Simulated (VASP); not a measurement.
Set up this calculation in VASP 6.6.1, as the native input.

| Item | Value |
| --- | --- |
| Task | relaxation of cell and atoms |
| Functional | PBEsol |
| Potentials or basis | VASP PAW PBE potentials, release 64 (C) |
| Cutoff | 600 eV |
| k mesh | 9 × 9 × 6 |
| Occupations | gaussian, width 0.1 eV |
| Spin | no spin polarisation |
| Dipole correction | no |
| Further INCAR settings | ALGO = Normal; EDIFF = 1e-07; IBRION = 2; EDIFFG = -0.05; NSW = 100; ISIF = 3 |

The structure of C lies in POSCAR:

```
C
1.0
    2.5200000000      0.0000000000      0.0000000000
   -1.2600000000      2.1823840175      0.0000000000
    0.0000000000      0.0000000000      4.1800000000
C
4
Direct
    0.3333333333      0.6666666667      0.0000000000
    0.6666666667      0.3333333333      0.5000000000
    0.3333333333      0.6666666667      0.3740000000
    0.6666666667      0.3333333333      0.8740000000
```

The input as run:

INCAR

```
SYSTEM = C
PREC = Accurate
ENCUT = 600
EDIFF = 1E-7
ISMEAR = 0
SIGMA = 0.1
LREAL = .FALSE.
LASPH = .TRUE.
NELM = 120
ALGO = Normal
ISIF = 3
LWAVE = .FALSE.
LCHARG = .FALSE.
GGA = PS
IBRION = 2
NSW = 100
EDIFFG = -0.05
GGA_COMPAT = .FALSE.
NELMIN = 4
```

KPOINTS

```
regular mesh
0
G
  9 9 6
  0 0 0
```

Potentials or basis: VASP PAW PBE potentials, release 64 (C).

Run with:

```sh
$ cat potpaw_PBE.64/C/POTCAR > POTCAR
$ mpirun -np 1 vasp_std > vasp.out
```

Results of the run:

The relaxed volume is 5.63 Å³/atom. The relaxed cell is a = 2.499 Å, b = 2.499 Å, c = 4.161 Å, α = 90.00°, β = 90.00°, γ = 120.00°, the space group after relaxing (to 0.1 Å) is P6_3/mmc (No. 194) and the energy gained by relaxing is 3.6 meV/atom. The ionic steps are 6, the pressure after relaxing is 0.1 GPa and the band gap on the k mesh is 3.04 eV (least direct gap 4.92 eV).

Caveat: the PAW data sets were made with another functional, which shifts forces and pressure a little.

Run time: 38 s on 1 thread of Intel Xeon 8481C (shared host), peak memory 0.14 GiB.
